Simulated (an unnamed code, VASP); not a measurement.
# One calculation of KF, two programs

Contents of POSCAR:

```
KF
1.0
    3.1788706815      0.0000000000      0.0000000000
    0.0000000000      3.1788706815      0.0000000000
    0.0000000000      0.0000000000      3.1788706815
K F
1 1
Direct
    0.0000000000      0.0000000000      0.0000000000
    0.5000000000      0.5000000000      0.5000000000
```

INCAR.step1

```
PREC = Accurate
ENCUT = 520
EDIFF = 1E-5
ISMEAR = -1
SIGMA = 0.5
LREAL = False
LASPH = True
NELM = 100
ALGO = Normal
ISIF = 2
LWAVE = True
LCHARG = False
GGA = PE
NBANDS = 15
```

INCAR.step2

```
PREC = Accurate
ENCUT = 520
EDIFF = 1E-7
ISMEAR = -1
SIGMA = 0.5
LREAL = False
LASPH = True
NELM = 100
ALGO = Normal
ISIF = 2
LWAVE = False
LCHARG = False
GGA = PE
LHFCALC = True
HFSCREEN = 0.2079
PRECFOCK = Normal
ISTART = 1
NBANDS = 15
```

The input KPOINTS:

```
regular mesh
0
Gamma
  4 4 4
```

Input for the unnamed code:

```yaml
crystal:
  lattice:
    - [3.1788706815, 0.0, 0.0]
    - [0.0, 3.1788706815, 0.0]
    - [0.0, 0.0, 3.1788706815]
  atoms:
    - { symbol: K, position: [0.0, 0.0, 0.0] }
    - { symbol: F, position: [0.5, 0.5, 0.5] }
kpoints:
  mp_grid: { grid: [4, 4, 4] }
hamiltonian:
  xc: hse06
scf:
  occupations: { method: fermi_dirac, width: 0.5 }
  n_extra_bands: 4
output:
  forces: true
  stress: true
  eigenvalues: true
```

Alike in both runs: task single point; functional HSE06; k mesh 4 × 4 × 4; occupations fermi-dirac, width 0.5 eV; no spin polarisation.

|  | VASP | unnamed code |
| --- | --- | --- |
| version | VASP 6.6.1 | unnamed code |
| potentials or method | VASP PAW PBE potentials, release 64 (K_sv, F) | plane waves |
| plane-wave cutoff (eV) | 520 | 420 |
| valence electrons in the cell | 16 | 16 |

VASP gave:

```
pressure (GPa) : 1.7
```

Question: Which values does the unnamed code return?

Answer: Pressure (GPa): 1.6.

The unnamed code's warnings: stress exchange threshold loose, stress scf threshold loose.

The k mesh is coarse, so the values compare programs but aren't converged.

Time and hardware:

- unnamed code: 2.5 s of wall time on 4 threads (processor not recorded), started by `dft run input.yaml --threads 4 --pin off --max-ram 3686MiB --backend cpu --events-out ev --progress --plain --runs-dir out`.

Each time is that of a single run on a shared host, so it is rough. A run may also have computed things that aren't shown. The unnamed code was a development build.
